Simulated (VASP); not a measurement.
Input of a VASP 6.6.1 run:

Contents of POSCAR:

```
C
1.0
    2.3591658821     -4.3694582406      0.0000000000
    2.3591658821      4.3694582406      0.0000000000
    0.0000000000      0.0000000000      2.5047085935
C
8
Direct
    0.6481731446      0.9813388589      0.0000000000
    0.3518268554      0.0186611411      0.0000000000
    0.0186611411      0.3518268554      0.0000000000
    0.9813388589      0.6481731446      0.0000000000
    0.4047354045      0.2263276525      0.5000000000
    0.5952645955      0.7736723475      0.5000000000
    0.7736723475      0.5952645955      0.5000000000
    0.2263276525      0.4047354045      0.5000000000
```

The input INCAR.step1:

```
PREC     = Accurate       # precision mode
ENCUT    = 520            # plane-wave cutoff, eV
ISMEAR   = 0              # smearing method
SIGMA    = 0.05           # smearing width, eV
LREAL    = F              # projectors in reciprocal space
LASPH    = T              # aspherical terms in the spheres
NELM     = 100            # most SCF steps
NBANDS   = 26             # bands
GGA      = PE             # functional
ALGO     = Normal         # electronic algorithm
EDIFF    = 1E-4           # SCF threshold, eV
LWAVE    = T              # write WAVECAR
LCHARG   = F              # write CHGCAR
```

INCAR.step2

```
PREC     = Accurate       # precision mode
ENCUT    = 520            # plane-wave cutoff, eV
EDIFF    = 1E-7           # SCF threshold, eV
ISMEAR   = 0              # smearing method
SIGMA    = 0.05           # smearing width, eV
LREAL    = F              # projectors in reciprocal space
LASPH    = T              # aspherical terms in the spheres
NELM     = 100            # most SCF steps
ALGO     = Normal         # electronic algorithm
ISIF     = 2              # what is computed and relaxed
LWAVE    = F              # write WAVECAR
LCHARG   = F              # write CHGCAR
METAGGA  = R2SCAN         # meta-GGA
LMIXTAU  = T            
NBANDS   = 26             # bands
ISTART   = 1
```

Contents of KPOINTS:

```
Automatic mesh
0
Gamma
  6 6 10
```

Potentials or basis: VASP PAW PBE potentials, release 64 (C).

Run with:

```console
$ cat potpaw_PBE.64/C/POTCAR > POTCAR
$ cp INCAR.step1 INCAR
$ mpirun -np 1 vasp_std > vasp.out
$ cp INCAR.step2 INCAR
$ mpirun -np 1 vasp_std > vasp.out
```

Problem. Estimate the pressure.

Solution. -31.3 GPa.

Problem. What does it give for the largest force?

Solution. 1.169 eV/Å.

Stress tensor (GPa, compression positive):
```
-87.69   0.00   0.00
  0.00  -4.94   0.00
  0.00   0.00  -1.23
```

Caveat: the cell differs from its parent crystal (strain +0.1125 x Voigt [1, 0, 0, 0, 0, 0]); the stress differs along the axes, from -88 to -1 GPa; the PAW data sets were made with another functional, which shifts forces and pressure a little.

The r2SCAN single point behind this (8 atoms in its input) took 3.1 min on one MPI rank of Intel Xeon Platinum 8488C (Sapphire Rapids). The host was shared with other jobs, which can slow a run.
